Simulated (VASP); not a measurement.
# Cu5SnO2 (P-3m1) in VASP: notebook

The runs below take Cu5SnO2 through single point, relaxation of cell and atoms, with PBE.

Program: VASP 6.6.1. These are calculated values, not measurements. Logs are shortened: lines on timing, memory, paths and dates and some standing lists are left out, and cuts for length are marked.

## Step 1: The cell of the first run

The structure is trigonal, space group P-3m1 (No. 164). The conventional cell has a = 3.119 Å, b = 3.119 Å, c = 13.387 Å, α = 90.00°, β = 90.00°, γ = 120.00°. Within 2.9 Å of Cu (site symmetry 3m) lie 1 O at 2.16 Å and 3 Cu at 2.46 Å. Cu (site symmetry 3m) has 12 Cu at 2.46 to 3.12 Å within 3.3 Å. Within 3.3 Å of Cu (site symmetry -3m) lie 12 Cu at 2.48 to 3.12 Å. Sn (site symmetry -3m) has 6 O at 2.14 Å within 2.8 Å. Within 2.8 Å of O (site symmetry 3m) lie 3 Sn at 2.14 Å and 1 Cu at 2.16 Å.

## Step 2: Single point, PBE

Input file INCAR:

```
SYSTEM = Cu5SnO2
PREC = Accurate
ENCUT = 520
EDIFF = 1E-6
ISMEAR = 0
SIGMA = 0.1
LREAL = .FALSE.
LASPH = .TRUE.
NELM = 80
ALGO = Normal
ISIF = 2
LWAVE = .FALSE.
LCHARG = .FALSE.
GGA = PE
NBANDS = 50
```

Input file KPOINTS:

```
Automatic mesh
0
G
  12 12 4
  0 0 0
```

Input file POSCAR:

```
Cu5SnO2
1.0
    3.1187593515      0.0000000000      0.0000000000
   -1.5593796757      2.7009248266      0.0000000000
    0.0000000000      0.0000000000     13.3871863950
Cu Sn O
5 1 2
Direct
    0.6666666667      0.3333333333      0.7529191236
    0.3333333333      0.6666666667      0.2470808764
    0.6666666667      0.3333333333      0.3727081113
    0.0000000000      0.0000000000      0.5000000000
    0.3333333333      0.6666666667      0.6272918887
    0.0000000000      0.0000000000      0.0000000000
    0.6666666667      0.3333333333      0.9139546021
    0.3333333333      0.6666666667      0.0860453979
```

Potentials or basis: VASP PAW PBE potentials, release 64 (Cu, Sn_d, O).

Launch:

```bash
$ cat potpaw_PBE.64/Cu/POTCAR potpaw_PBE.64/Sn_d/POTCAR potpaw_PBE.64/O/POTCAR > POTCAR
$ mpirun -np 1 vasp_std > vasp.out
```

OUTCAR:

```text
SYSTEM = Cu5SnO2
   PREC = Accurate
   ENCUT = 520
   EDIFF = 1E-6
   ISMEAR = 0
   LREAL = .FALSE.
   LASPH = .TRUE.
   NELM = 80
   ISIF = 2
   GGA = PE

 ion  position               nearest neighbor table
   1  0.667  0.333  0.753-   7 2.16   5 2.46   5 2.46   5 2.46
   2  0.333  0.667  0.247-   8 2.16   3 2.46   3 2.46   3 2.46
   3  0.667  0.333  0.373-   2 2.46   2 2.46   2 2.46   4 2.48   4 2.48   4 2.48
   4  0.000  0.000  0.500-   3 2.48   5 2.48   5 2.48   3 2.48   3 2.48   5 2.48
   5  0.333  0.667  0.627-   1 2.46   1 2.46   1 2.46   4 2.48   4 2.48   4 2.48
   6  0.000  0.000  0.000-   7 2.14   8 2.14   8 2.14   7 2.14   7 2.14   8 2.14
   7  0.667  0.333  0.914-   6 2.14   6 2.14   6 2.14   1 2.16
   8  0.333  0.667  0.086-   6 2.14   6 2.14   6 2.14   2 2.16

  LATTYP: Found a hexagonal cell.
 ALAT       =     3.1187593515
 C/A-ratio  =     4.2924717448

  Lattice vectors:

 A1 = (   3.1187593515,   0.0000000000,   0.0000000000)
 A2 = (  -1.5593796757,   2.7009248266,   0.0000000000)
 A3 = (   0.0000000000,   0.0000000000,  13.3871863950)

Analysis of symmetry for initial positions (statically):
=====================================================================
 Subroutine PRICEL returns:
 Original cell was already a primitive cell.

 Routine SETGRP: Setting up the symmetry group for a
 hexagonal supercell.

 Subroutine GETGRP returns: Found 12 space group operations
 (whereof 12 operations were pure point group operations)
 out of a pool of 24 trial point group operations.

The static configuration has the point symmetry D_3d.

Analysis of symmetry for dynamics (positions and initial velocities):
=====================================================================
 Subroutine PRICEL returns:
 Original cell was already a primitive cell.

 Routine SETGRP: Setting up the symmetry group for a
 hexagonal supercell.

 Subroutine GETGRP returns: Found 12 space group operations
 (whereof 12 operations were pure point group operations)
 out of a pool of 24 trial point group operations.

The dynamic configuration has the point symmetry D_3d.

 Subroutine INISYM returns: Found 12 space group operations
 (whereof 12 operations are pure point group operations),
 and found     1 'primitive' translations

----------------------------------------------------------------------------------------

                                     Primitive cell
[... 108 lines left out ...]
   NFREE  =      0    steps in history (QN), initial steepest desc. (CG)
   ISIF   =      2    stress and relaxation
   ISYM   =      2    0-nonsym 1-usesym 2-fastsym
   POTIM  = 0.5000    time-step for ionic-motion
   TEBEG  =    0.0;   TEEND  =   0.0 temperature during run
   PSTRESS=    0.0 pullay stress
   NELECT =      81.0000    total number of electrons
   NUPDOWN=      -1.0000    fix difference up-down
   EMIN   =  10.00;   EMAX   =-10.00  energy-range for DOS
   EFERMI =   0.00;   METHOD = LEGACY
   ISMEAR =     0;   SIGMA  =   0.10  broadening in eV -4-tet -1-fermi 0-gaus
   EFERMI_NEDOS =   21; number of points for ismear=-14 and -15
   IALGO  =     38    algorithm
   IMIX   =      4    mixing-type and parameters
     AMIX     =   0.40;   BMIX     =  1.00
     AMIX_MAG =   1.60;   BMIX_MAG =  1.00
  volume/ion in A,a.u.               =      14.10        95.12
  Fermi-wavevector in a.u.,A,eV,Ry     =   1.466139  2.770602 29.246606  2.149565
  Thomas-Fermi vector in A             =   2.581913
   LORBIT       =      0    0 simple, 1 ext, 2 COOP (PROOUT), +10 PAW based schemes
   GGA     = PE    functional components
   LHFCALC =     F    Hartree Fock is set to
   AEXX    =    0.0000 exact exchange contribution
   IVDW    =     0    specifies the selected vdW correction
   LEPSILON=     F    determine dielectric tensor
   LRPA    =     F    only Hartree local field effects (RPA)
 non-spin polarized calculation
 Gauss-broadening in eV      SIGMA  =   0.10
  energy-cutoff  :      520.00
  volume of cell :      112.77
 maximum number of plane-waves:      3060
   NGX = 11   NGY = 11   NGZ = 49

 number of electron      80.9999932 magnetization

 Free energy of the ion-electron system (eV)
  ---------------------------------------------------
  ext. energy  EPLUGINS =         0.00000000
  ---------------------------------------------------
  free energy    TOTEN  =       -34.04674345 eV

  energy without entropy =      -34.04073861  energy(sigma->0) =      -34.04374103

 E-fermi :   6.3913     XC(G=0): -11.1982

 val. band max:        6.3824661853   @ k =   0.1667   0.0833   0.2500
 cond. band min:       6.3964479045   @ k =   0.4167   0.1667   0.5000
 fundamental gap:      0.0139817193
 Fermi energy:         6.3913425159

 k-point     1 :       0.0000    0.0000    0.0000
  band No.  band energies     occupation
      1     -17.3828      2.00000
      2     -17.3179      2.00000
      3     -17.3179      2.00000
      4     -17.0477      2.00000
      5     -17.0477      2.00000
      6     -15.8023      2.00000
[... 1261 lines left out ...]
     49      14.7906      0.00000
     50      15.8618      0.00000

 [... further k-points ...]

------------------------ aborting loop because EDIFF is reached ----------------------------------------

  FORCE on cell =-STRESS in cart. coord.  units (eV):
  Direction    XX          YY          ZZ          XY          YZ          ZX
  --------------------------------------------------------------------------------------
  -------------------------------------------------------------------------------------
  Total        0.2905106      0.2905106      0.2050683      0.0000000      0.0000000      0.0000000
  in kB        4.1275178      4.1275178      2.9135702      0.0000000      0.0000000      0.0000000
  external PRESSURE =       3.7228686 kB  Pullay stress =       0.0000000 kB

 VOLUME and BASIS-vectors are now :
 -----------------------------------------------------------------------------
  energy-cutoff  :      520.00
  volume of cell :      112.77
      direct lattice vectors                 reciprocal lattice vectors
     3.118759352  0.000000000  0.000000000     0.320640321  0.185121776  0.000000000
    -1.559379676  2.700924827  0.000000000     0.000000000  0.370243551  0.000000000
     0.000000000  0.000000000 13.387186395     0.000000000  0.000000000  0.074698295

 POSITION                                       TOTAL-FORCE (eV/Angst)
 -----------------------------------------------------------------------------------
      1.55938      0.90031     10.07947        -0.000000      0.000000      0.010105
     -0.00000      1.80062      3.30772         0.000000      0.000000     -0.010105
      1.55938      0.90031      4.98951        -0.000000     -0.000000     -0.000797
      0.00000      0.00000      6.69359        -0.000000      0.000000      0.000000
     -0.00000      1.80062      8.39767         0.000000      0.000000      0.000797
      0.00000      0.00000      0.00000        -0.000000      0.000000      0.000000
      1.55938      0.90031     12.23528        -0.000000     -0.000000     -0.059752
     -0.00000      1.80062      1.15191         0.000000      0.000000      0.059752
 -----------------------------------------------------------------------------------
    total drift:                                0.000000     -0.000000      0.000000

  FREE ENERGIE OF THE ION-ELECTRON SYSTEM (eV)
  ---------------------------------------------------
  free  energy   TOTEN  =       -34.0467434524 eV

  energy  without entropy=      -34.0407386068  energy(sigma->0) =      -34.04374103
```

Wall time 14 min (1 thread of AMD EPYC 7R13, shared host); peak memory 0.45 GiB.

What came out:

| Quantity | Value |
| --- | --- |
| Free energy | -34.0467 eV |
| Pressure | 0.4 GPa |
| Largest force | 0.060 eV/Å |
| Band gap on the k mesh | zero (an odd number of electrons rules out a gap without spin polarisation) |

Forces in eV/Å, atoms in the order of the input:
```
Cu   0.000  0.000  0.010
Cu   0.000  0.000 -0.010
Cu   0.000  0.000 -0.001
Cu   0.000  0.000  0.000
Cu   0.000  0.000  0.001
Sn   0.000  0.000  0.000
O    0.000  0.000 -0.060
O    0.000  0.000  0.060
```

Stress tensor (GPa, compression positive):
```
0.41 0.00 0.00
0.00 0.41 0.00
0.00 0.00 0.29
```

Caveat: spin-orbit coupling is left out, which moves the levels of the heavy elements.

(Part 1 of 2 ends here.)
